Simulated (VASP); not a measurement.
Here is a VASP 6.6.1 calculation.

Contents of INCAR:

```
PREC = Accurate
ENCUT = 520
EDIFF = 1E-6
ISMEAR = -1
SIGMA = 0.1
LREAL = False
LASPH = True
NELM = 100
ALGO = Normal
ISIF = 2
LWAVE = False
LCHARG = False
GGA = RE
NBANDS = 15
```

KPOINTS

```
regular mesh
0
Gamma
  21 21 12
```

The input POSCAR:

```
Os
1.0
    2.6869644314      0.0000000000      0.0000000000
   -1.3434822157      2.3269794566      0.0000000000
    0.0000000000      0.0000000000      4.2335289286
Os
2
Direct
    0.3333333333      0.6666666667      0.2500000000
    0.6666666667      0.3333333333      0.7500000000
```

Potentials or basis: VASP PAW PBE potentials, release 64 (Os).

Launch:

```sh
$ cat potpaw_PBE.64/Os/POTCAR > POTCAR
$ mpirun -np 1 vasp_std > vasp.out
```

(1) Predict the band gap on the k mesh.

(2) Estimate the pressure.

## Answers

(1) zero (bands 8 and 9 overlap by 4.26 eV).

(2) 39.9 GPa.

Caveat: the cell stands under pressure; the PAW data sets were made with another functional, which shifts forces and pressure a little; spin-orbit coupling is left out, which moves the levels of the heavy elements.

The revPBE single point behind this (2 atoms in its input) took 40 s on one MPI rank of Intel Xeon 6975P-C (Granite Rapids). The host was shared, so the time is rough.
